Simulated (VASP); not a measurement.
# Ni3Ge (P1) in VASP: a series of runs

Ni3Ge is run at these levels: PBEsol; tasks: single point.

Everything below comes from runs of VASP 6.6.1. Logs are shortened: lines on timing, memory, paths and dates and some standing lists are left out, and cuts for length are marked.

## (1) The cell of the first run

The typed cell holds 4 atoms: a = 3.492 Å, b = 3.519 Å, c = 3.520 Å, α = 91.12°, β = 89.57°, γ = 88.92°.

## (2) Single point, PBEsol

Contents of INCAR:

```
PREC = Accurate ; ENCUT = 520
EDIFF = 1E-6 ; ISMEAR = 0
SIGMA = 0.1 ; LREAL = F
LASPH = T ; NELM = 80
ALGO = Fast ; ISIF = 2
LWAVE = F ; LCHARG = F
GGA = PS ; NBANDS = 30
```

Contents of KPOINTS:

```
Automatic mesh
0
Gamma
  2 2 2
```

Contents of POSCAR:

```
Ni3Ge
1.0
    3.4921308755      0.0330371922      0.0133476459
    0.0330371922      3.5189143404     -0.0344976617
    0.0133476459     -0.0344976617      3.5199447481
Ni Ge
3 1
Direct
    0.4739496166      0.0232595574      0.5124385135
   -0.0224428142      0.4625648026      0.4958186937
    0.4663278887      0.5002115001     -0.0363427871
   -0.0032233850      0.0275891387     -0.0046931609
```

Potentials or basis: VASP PAW PBE potentials, release 64 (Ni, Ge_d).

Run with:

```
cat potpaw_PBE.64/Ni/POTCAR potpaw_PBE.64/Ge_d/POTCAR > POTCAR
mpirun -np 1 vasp_std > vasp.out
```

OUTCAR:

```text
PREC = Accurate
   ENCUT = 520
   EDIFF = 1E-6
   ISMEAR = 0
   LREAL = F
   LASPH = T
   NELM = 80
   ISIF = 2
   GGA = PS

 ion  position               nearest neighbor table
   1  0.474  0.023  0.512-   3 2.29   2 2.30   2 2.36   4 2.37   3 2.46   4 2.48   4 2.50   4 2.57
                             3 2.58   2 2.62   3 2.64   2 2.65
   2  0.978  0.463  0.496-   1 2.30   4 2.31   4 2.35   1 2.36   3 2.38   3 2.42   3 2.53   3 2.60
                             1 2.62   4 2.63   1 2.65   4 2.68
   3  0.466  0.500  0.964-   1 2.29   4 2.36   2 2.38   2 2.42   4 2.45   1 2.46   4 2.47   2 2.53
                             1 2.58   2 2.60   1 2.64   4 2.65
   4  0.997  0.028  0.995-   2 2.31   2 2.35   3 2.36   1 2.37   3 2.45   3 2.47   1 2.48   1 2.50
                             1 2.57   2 2.63   3 2.65   2 2.68

  LATTYP: Found a triclinic cell.
 ALAT       =     3.4923126531
 B/A-ratio  =     1.4062617077
 C/A-ratio  =     1.7449356433
 COS(alpha) =     0.0048799845
 COS(beta)  =     0.5882935435
 COS(gamma) =     0.6976270717

  Lattice vectors:

 A1 = (  -3.4921308755,  -0.0330371922,  -0.0133476459)
 A2 = (  -3.4590936833,   3.4858771482,  -0.0478453076)
 A3 = (  -3.5385157136,  -3.5174538709,  -3.4987947323)

Analysis of symmetry for initial positions (statically):
=====================================================================
 Subroutine PRICEL returns:
 Original cell was already a primitive cell.

 Routine SETGRP: Setting up the symmetry group for a
 triclinic supercell.

 Subroutine GETGRP returns: Found  1 space group operations
 (whereof  1 operations were pure point group operations)
 out of a pool of  2 trial point group operations.

The static configuration has the point symmetry C_1 .

Analysis of symmetry for dynamics (positions and initial velocities):
=====================================================================
 Subroutine PRICEL returns:
 Original cell was already a primitive cell.

 Routine SETGRP: Setting up the symmetry group for a
 triclinic supercell.

 Subroutine GETGRP returns: Found  1 space group operations
 (whereof  1 operations were pure point group operations)
 out of a pool of  2 trial point group operations.

The dynamic configuration has the point symmetry C_1 .

 Subroutine INISYM returns: Found  1 space group operations
 (whereof  1 operations are pure point group operations),
 and found     1 'primitive' translations

[... 80 lines left out ...]
   NELM   =     80;   NELMIN=  2; NELMDL= -5     # of ELM steps
   EDIFF  = 0.1E-05   stopping-criterion for ELM
   LREAL  =      F    real-space projection
   EDIFFG = 0.1E-04   stopping-criterion for IOM
   NSW    =      0    number of steps for IOM
   IBRION =     -1    ionic relax: 0-MD 1-quasi-New 2-CG
   NFREE  =      0    steps in history (QN), initial steepest desc. (CG)
   ISIF   =      2    stress and relaxation
   ISYM   =      2    0-nonsym 1-usesym 2-fastsym
   POTIM  = 0.5000    time-step for ionic-motion
   TEBEG  =    0.0;   TEEND  =   0.0 temperature during run
   PSTRESS=    0.0 pullay stress
   NELECT =      44.0000    total number of electrons
   NUPDOWN=      -1.0000    fix difference up-down
   EMIN   =  10.00;   EMAX   =-10.00  energy-range for DOS
   EFERMI =   0.00;   METHOD = LEGACY
   ISMEAR =     0;   SIGMA  =   0.10  broadening in eV -4-tet -1-fermi 0-gaus
   EFERMI_NEDOS =   21; number of points for ismear=-14 and -15
   IALGO  =     68    algorithm
   IMIX   =      4    mixing-type and parameters
     AMIX     =   0.40;   BMIX     =  1.00
     AMIX_MAG =   1.60;   BMIX_MAG =  1.00
  volume/ion in A,a.u.               =      10.81        72.96
  Fermi-wavevector in a.u.,A,eV,Ry     =   1.646555  3.111538 36.887362  2.711145
  Thomas-Fermi vector in A             =   2.736164
   LORBIT       =      0    0 simple, 1 ext, 2 COOP (PROOUT), +10 PAW based schemes
   GGA     = PS    functional components
   LHFCALC =     F    Hartree Fock is set to
   AEXX    =    0.0000 exact exchange contribution
   IVDW    =     0    specifies the selected vdW correction
   LEPSILON=     F    determine dielectric tensor
   LRPA    =     F    only Hartree local field effects (RPA)
 non-spin polarized calculation
 RMM-DIIS sequential band-by-band and
 Gauss-broadening in eV      SIGMA  =   0.10
  energy-cutoff  :      520.00
  volume of cell :       43.25
 maximum number of plane-waves:      1183
 NGX is ok and might be reduce to    28
   NGX = 13   NGY = 13   NGZ = 13

 number of electron      44.0000003 magnetization

 Free energy of the ion-electron system (eV)
  ---------------------------------------------------
  ext. energy  EPLUGINS =         0.00000000
  ---------------------------------------------------
  free energy    TOTEN  =       -24.31898272 eV

  energy without entropy =      -24.26497361  energy(sigma->0) =      -24.29197816

 E-fermi :  10.1682     XC(G=0): -13.7488

 val. band max:       10.1680400567   @ k =   0.0000   0.0000   0.0000
 cond. band min:      10.1692573328   @ k =   0.0000   0.5000  -0.0000
 fundamental gap:      0.0012172761
 Fermi energy:        10.1682046177

 k-point     1 :       0.0000    0.0000    0.0000
  band No.  band energies     occupation
      1     -14.0814      2.00000
      2     -14.0737      2.00000
      3     -14.0671      2.00000
      4     -14.0558      2.00000
      5     -14.0436      2.00000
      6      -2.2429      2.00000
[... 253 lines left out ...]
     29      28.0998      0.00000
     30      28.2806      0.00000

------------------------ aborting loop because EDIFF is reached ----------------------------------------

  FORCE on cell =-STRESS in cart. coord.  units (eV):
  Direction    XX          YY          ZZ          XY          YZ          ZX
  --------------------------------------------------------------------------------------
  -------------------------------------------------------------------------------------
  Total        2.3239312      0.9949084      2.0202645     -0.5055445      1.1109630     -0.3558916
  in kB       86.0965424     36.8591698     74.8463584    -18.7293121     41.1587357    -13.1850000
  external PRESSURE =      65.9340235 kB  Pullay stress =       0.0000000 kB

 VOLUME and BASIS-vectors are now :
 -----------------------------------------------------------------------------
  energy-cutoff  :      520.00
  volume of cell :       43.25
      direct lattice vectors                 reciprocal lattice vectors
     3.492130876  0.033037192  0.013347646     0.286387903 -0.002699648 -0.001112442
     0.033037192  3.518914340 -0.034497662    -0.002699648  0.284231312  0.002795882
     0.013347646 -0.034497662  3.519944748    -0.001112442  0.002795882  0.284126988

 POSITION                                       TOTAL-FORCE (eV/Angst)
 -----------------------------------------------------------------------------------
      1.66270      0.07983      1.80928         0.777929     -2.080900     -1.418904
      3.43566      1.64292      1.74235        -0.523537      2.205117     -0.799265
      1.65787      1.74236      3.38099         0.655129      1.510374      1.966836
      3.49507      0.09568      3.51578        -0.909522     -1.634591      0.251333
 -----------------------------------------------------------------------------------
    total drift:                               -0.000495     -0.000307     -0.000790

  FREE ENERGIE OF THE ION-ELECTRON SYSTEM (eV)
  ---------------------------------------------------
  free  energy   TOTEN  =       -24.3189827177 eV

  energy  without entropy=      -24.2649736062  energy(sigma->0) =      -24.29197816
```

OSZICAR:

```text
N       E                     dE             d eps       ncg     rms          rms(c)
DAV:   1     0.321595985986E+03    0.32160E+03   -0.19422E+04   518   0.340E+03
DAV:   2     0.140079151746E+02   -0.30759E+03   -0.29232E+03   480   0.553E+02
DAV:   3    -0.269207733592E+02   -0.40929E+02   -0.40059E+02   522   0.170E+02
DAV:   4    -0.282351213358E+02   -0.13143E+01   -0.13129E+01   534   0.355E+01
DAV:   5    -0.282619623912E+02   -0.26841E-01   -0.26839E-01   604   0.448E+00    0.192E+01
RMM:   6    -0.271527807792E+02    0.11092E+01   -0.31384E+01   585   0.533E+01    0.152E+01
RMM:   7    -0.245912315510E+02    0.25615E+01   -0.70118E+00   588   0.275E+01    0.522E+00
RMM:   8    -0.247317557389E+02   -0.14052E+00   -0.50768E-01   656   0.621E+00    0.730E+00
RMM:   9    -0.243352167710E+02    0.39654E+00   -0.27811E-01   649   0.487E+00    0.811E-01
RMM:  10    -0.243412669201E+02   -0.60501E-02   -0.39921E-02   695   0.154E+00    0.199E+00
RMM:  11    -0.243237457839E+02    0.17521E-01   -0.15795E-02   637   0.118E+00    0.457E-01
RMM:  12    -0.243202138076E+02    0.35320E-02   -0.41630E-03   729   0.575E-01    0.487E-01
RMM:  13    -0.243192277108E+02    0.98610E-03   -0.11568E-03   765   0.261E-01    0.120E-01
RMM:  14    -0.243190287684E+02    0.19894E-03   -0.36894E-04   793   0.135E-01    0.120E-01
RMM:  15    -0.243189943717E+02    0.34397E-04   -0.10403E-04   769   0.768E-02    0.413E-02
RMM:  16    -0.243189835637E+02    0.10808E-04   -0.30850E-05   788   0.357E-02    0.165E-02
RMM:  17    -0.243189827177E+02    0.84597E-06   -0.71907E-06   600   0.174E-02
   1 F= -.24318983E+02 E0= -.24291978E+02  d E =-.540091E-01
```

stdout:

```text
POSCAR found type information on POSCAR NiGe
 POSCAR found :  2 types and       4 ions
 scaLAPACK will be used
 -----------------------------------------------------------------------------
|                                                                             |
|                                                                             |
|     You enforced a specific xc type in the INCAR file but a different       |
|     I HOPE YOU KNOW WHAT YOU ARE DOING!                                     |
|                                                                             |
 -----------------------------------------------------------------------------

 LDA part: xc-table for (Slater+PW92), standard interpolation
 POSCAR, INCAR and KPOINTS ok, starting setup
 FFT: planning ... GRIDC
 FFT: planning ... GRID_SOFT
 FFT: planning ... GRID
 WAVECAR not read
 entering main loop
```

It took 25 s on 1 thread of Intel Xeon Platinum 8175M at 2.50GHz (Skylake/Cascade Lake), shared host; peak memory 0.15 GiB.

Results:

| Item | Value |
| --- | --- |
| Free energy | -24.3190 eV |
| Pressure | 6.6 GPa |
| Largest force | 2.636 eV/Å |
| Band gap on the k mesh | zero (band 22 reaches 10.17 eV, above the bottom of band 23 at 9.98 eV) |

Forces in eV/Å, atoms in the order of the input:
```
Ni   0.778 -2.081 -1.419
Ni  -0.524  2.205 -0.799
Ni   0.655  1.510  1.967
Ge  -0.910 -1.635  0.251
```

Levels at points of the mesh, in eV from the Fermi level:
```csv
k point,band 20,band 21,band 22,band 23,band 24,band 25
"(0.00, 0.00, 0.00)",-0.15,-0.02,0.00,0.01,0.06,4.25
"(0.50, 0.00, 0.00)",-0.96,-0.55,0.00,3.90,4.04,5.01
"(0.00, 0.50, 0.00)",-0.88,-0.58,0.00,3.70,3.77,5.22
"(0.50, 0.50, 0.00)",-1.03,-0.81,-0.77,0.63,0.77,5.89
"(0.00, 0.00, 0.50)",-0.98,-0.55,-0.01,3.56,3.96,5.37
"(0.50, 0.00, 0.50)",-1.03,-0.84,-0.74,0.66,0.71,5.34
"(0.00, 0.50, 0.50)",-1.01,-0.88,-0.82,0.59,0.79,5.82
"(0.50, 0.50, 0.50)",-1.08,-0.41,-0.26,-0.18,-0.04,0.84
```

Caveat: the k points lie up to 0.90 Å⁻¹ apart; the PAW data sets were made with another functional, which shifts forces and pressure a little. Spin polarisation is off, so any magnetic state and its effect on volume and gap are missing.

## (3) Single point, PBEsol

Contents of INCAR:

```
SYSTEM = Ni3Ge
ALGO = Normal
EDIFF = 1E-6
ENCUT = 520
GGA = PS
ISIF = 2
ISMEAR = 0
LASPH = .True.
LCHARG = .True.
LELF = .True.
LREAL = .False.
LVHAR = .True.
LWAVE = .False.
NBANDS = 30
NELM = 80
PREC = Accurate
SIGMA = 0.1
```

Contents of KPOINTS:

```
k-points
0
Gamma
  4 4 4
  0 0 0
```

POSCAR is that of step 2.

Potentials or basis: VASP PAW PBE potentials, release 64 (Ni, Ge_d).

Run with:

```
cat potpaw_PBE.64/Ni/POTCAR potpaw_PBE.64/Ge_d/POTCAR > POTCAR
mpirun -np 1 vasp_std > vasp.out
```

OUTCAR:

```text
SYSTEM = Ni3Ge
   EDIFF = 1E-6
   ENCUT = 520
   GGA = PS
   ISIF = 2
   ISMEAR = 0
   LASPH = .True.
   LREAL = .False.
   NELM = 80
   PREC = Accurate

 ion  position               nearest neighbor table
   1  0.474  0.023  0.512-   3 2.29   2 2.30   2 2.36   4 2.37   3 2.46   4 2.48   4 2.50   4 2.57
                             3 2.58   2 2.62   3 2.64   2 2.65
   2  0.978  0.463  0.496-   1 2.30   4 2.31   4 2.35   1 2.36   3 2.38   3 2.42   3 2.53   3 2.60
                             1 2.62   4 2.63   1 2.65   4 2.68
   3  0.466  0.500  0.964-   1 2.29   4 2.36   2 2.38   2 2.42   4 2.45   1 2.46   4 2.47   2 2.53
                             1 2.58   2 2.60   1 2.64   4 2.65
   4  0.997  0.028  0.995-   2 2.31   2 2.35   3 2.36   1 2.37   3 2.45   3 2.47   1 2.48   1 2.50
                             1 2.57   2 2.63   3 2.65   2 2.68

  LATTYP: Found a triclinic cell.
 ALAT       =     3.4923126531
 B/A-ratio  =     1.4062617077
 C/A-ratio  =     1.7449356433
 COS(alpha) =     0.0048799845
 COS(beta)  =     0.5882935435
 COS(gamma) =     0.6976270717

  Lattice vectors:

 A1 = (  -3.4921308755,  -0.0330371922,  -0.0133476459)
 A2 = (  -3.4590936833,   3.4858771482,  -0.0478453076)
 A3 = (  -3.5385157136,  -3.5174538709,  -3.4987947323)

[... 181 lines left out ...]
 val. band max:       10.4524803325   @ k =   0.0000   0.0000   0.0000
 cond. band min:      10.5979059452   @ k =   0.2500   0.5000   0.5000
 fundamental gap:      0.1454256127
 Fermi energy:        10.4685603488

 k-point     1 :       0.0000    0.0000    0.0000
  band No.  band energies     occupation
      1     -14.1203      2.00000
      2     -14.1184      2.00000
      3     -14.1080      2.00000
      4     -14.1034      2.00000
      5     -14.0975      2.00000
      6      -2.2678      2.00000
[... 781 lines left out ...]
     29      21.2714      0.00000
     30      21.3500      0.00000

 [... further k-points ...]

------------------------ aborting loop because EDIFF is reached ----------------------------------------

  FORCE on cell =-STRESS in cart. coord.  units (eV):
  Direction    XX          YY          ZZ          XY          YZ          ZX
  --------------------------------------------------------------------------------------
  -------------------------------------------------------------------------------------
  Total        2.6921855      2.6289784      2.4568907     -0.5315327      1.0991589     -0.3223361
  in kB       99.7395518     97.3978687     91.0223984    -19.6921165     40.7214214    -11.9418436
  external PRESSURE =      96.0532730 kB  Pullay stress =       0.0000000 kB

 VOLUME and BASIS-vectors are now :
 -----------------------------------------------------------------------------
  energy-cutoff  :      520.00
  volume of cell :       43.25
      direct lattice vectors                 reciprocal lattice vectors
     3.492130876  0.033037192  0.013347646     0.286387903 -0.002699648 -0.001112442
     0.033037192  3.518914340 -0.034497662    -0.002699648  0.284231312  0.002795882
     0.013347646 -0.034497662  3.519944748    -0.001112442  0.002795882  0.284126988

 POSITION                                       TOTAL-FORCE (eV/Angst)
 -----------------------------------------------------------------------------------
      1.66270      0.07983      1.80928         0.628227     -2.015516     -1.346624
      3.43566      1.64292      1.74235        -0.523021      2.253168     -0.606067
      1.65787      1.74236      3.38099         0.616591      1.131299      1.680071
      3.49507      0.09568      3.51578        -0.721797     -1.368951      0.272620
 -----------------------------------------------------------------------------------
    total drift:                               -0.000510      0.000479     -0.000947

  FREE ENERGIE OF THE ION-ELECTRON SYSTEM (eV)
  ---------------------------------------------------
  free  energy   TOTEN  =       -24.2853220593 eV

  energy  without entropy=      -24.2734566274  energy(sigma->0) =      -24.27938934
```

stdout:

```text
POSCAR found type information on POSCAR NiGe
 POSCAR found :  2 types and       4 ions
 scaLAPACK will be used
 -----------------------------------------------------------------------------
|                                                                             |
|                                                                             |
|     You enforced a specific xc type in the INCAR file but a different       |
|     I HOPE YOU KNOW WHAT YOU ARE DOING!                                     |
|                                                                             |
 -----------------------------------------------------------------------------

 LDA part: xc-table for (Slater+PW92), standard interpolation
 POSCAR, INCAR and KPOINTS ok, starting setup
 FFT: planning ... GRIDC
 FFT: planning ... GRID_SOFT
 FFT: planning ... GRID
 WAVECAR not read
 entering main loop
```

Wall time 66 s (1 thread of Intel Xeon Platinum 8175M at 2.50GHz (Skylake/Cascade Lake), shared host); peak memory 0.18 GiB.

What came out:

| Item | Value |
| --- | --- |
| Free energy | -24.2853 eV |
| Pressure | 9.6 GPa |
| Largest force | 2.504 eV/Å |
| Band gap on the k mesh | zero (band 22 reaches 10.45 eV, above the bottom of band 23 at 10.23 eV) |

Forces in eV/Å, atoms in the order of the input:
```
Ni   0.628 -2.016 -1.347
Ni  -0.523  2.253 -0.606
Ni   0.617  1.131  1.680
Ge  -0.722 -1.369  0.273
```

Caveat: the k points lie up to 0.45 Å⁻¹ apart; the PAW data sets were made with another functional, which shifts forces and pressure a little. Spin polarisation is off, so any magnetic state and its effect on volume and gap are missing.

[end of part 1 of 2]
